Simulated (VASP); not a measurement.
Wanted: the native input for a VASP 6.6.1 run.

```
Task                   : relaxation of shape and atoms at fixed volume
Functional             : PBE
Potentials or basis    : VASP PAW PBE potentials, release 64 (Ge_d, Mo_sv, W_sv)
Cutoff                 : 600 eV
k mesh                 : 10 × 10 × 8
Occupations            : gaussian, width 0.1 eV
Spin                   : no spin polarisation
Dipole correction      : no
Further INCAR settings : ALGO = Fast; EDIFF = 1e-06; IBRION = 2; EDIFFG = -0.01; NSW = 50; ISIF = 4
```

The structure of Ge4MoW lies in POSCAR:

```
Ge4MoW
1.0
    2.3381168172     -4.1012858537      0.0000000000
    2.3381168172      4.1012858537      0.0000000000
    0.0000000000      0.0000000000      4.6757228468
Ge Mo W
4 1 1
Direct
    0.3376860000      0.6623140000      0.0000000000
    0.8381240000      0.1618760000      0.5000000000
    0.6623140000      0.3376860000      0.0000000000
    0.1618760000      0.8381240000      0.5000000000
    0.0000000000      0.0000000000      0.0000000000
    0.5000000000      0.5000000000      0.5000000000
```

One way to write it, as run:

INCAR

```
  ALGO = Fast
  EDIFF = 1E-6
  EDIFFG = -0.01
  ENCUT = 600
  GGA = PE
  IBRION = 2
  ISIF = 4
  ISMEAR = 0
  KPAR = 4
  LASPH = True
  LCHARG = False
  LREAL = False
  LWAVE = False
  NELM = 60
  NSW = 50
  PREC = Accurate
  SIGMA = 0.1
```

KPOINTS

```
k-points
0
Gamma
  10 10 8
```

Potentials or basis: VASP PAW PBE potentials, release 64 (Ge_d, Mo_sv, W_sv).

Launch:

```bash
$ cat potpaw_PBE.64/Ge_d/POTCAR potpaw_PBE.64/Mo_sv/POTCAR potpaw_PBE.64/W_sv/POTCAR > POTCAR
$ mpirun -np 4 vasp_std > vasp.out
```

Results of the run:

```json
{
  "Energy gained by relaxing": "0.2 meV/atom",
  "Ionic steps": "4",
  "Pressure after relaxing": "5.8 GPa",
  "Band gap on the k mesh": "zero (bands 42 and 43 overlap by 1.03 eV)"
}
```

Caveat: spin-orbit coupling is left out, which moves the levels of the heavy elements.

It took 14 min on 4 MPI ranks on Oxide Virtual Turin-like Processor (shared host), peak memory 0.78 GiB a rank.
